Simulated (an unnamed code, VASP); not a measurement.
# Se: VASP beside the unnamed code

```xyz
1
Lattice="-1.6609 1.6609 1.6183 1.6609 -1.6609 1.6183 1.6609 1.6609 -1.6183" Properties=species:S:1:pos:R:3 pbc="T T T"
Se    0.0000    0.0000    0.0000
```

Change from the starting cell: strain -0.025 along x and y, -0.050 along z, atoms carried along.

Alike in both runs: task single point; functional PBEsol; k mesh 20 × 20 × 20; occupations gaussian, width 0.15 eV; no spin polarisation.

```csv
,VASP,unnamed code
version,VASP 6.6.1,unnamed code
potentials or method,"VASP PAW PBE potentials, release 64 (Se)","scalar-relativistic, plane waves, PAW"
plane-wave cutoff (eV),520,420
valence electrons in the cell,6,16
```

VASP gave:

| Quantity | Value |
| --- | --- |
| gap on the k mesh at the Fermi level (eV) | none |
| pressure (GPa) | 8.0 |
| traceless stress, the component that is largest in VASP (GPa) | 1.38 |

Problem. Estimate the unnamed code's values.

Solution. gap on the k mesh at the Fermi level (eV): none; pressure (GPa): 7.9; traceless stress, the component that is largest in VASP (GPa): 1.39.

VASP's potentials were made for PBE, not for PBEsol. A gap of «none» marks a metal or a gap that the smearing closes. VASP's potentials hold 6 valence electrons a cell and the unnamed code's 16, so a difference there can come from the potentials and not from the codes.

How long it took:

|  | VASP | unnamed code |
| --- | --- | --- |
| wall time | not given | 7.8 s |
| run on | 1 core | 1 thread |
| processor | Intel Xeon 6975P-C (Granite Rapids) | not recorded |
| launch command | `mpirun -np 1 vasp_std > vasp.out` | `dft run input.yaml --threads 1 --pin off --max-ram 1228MiB --backend cpu --events-out ev --progress --plain --runs-dir out` |

Each time is that of a single run on a shared host, so it is rough. A time includes anything else that the run computed. The unnamed code was a development build. These times show the scale of the cost.
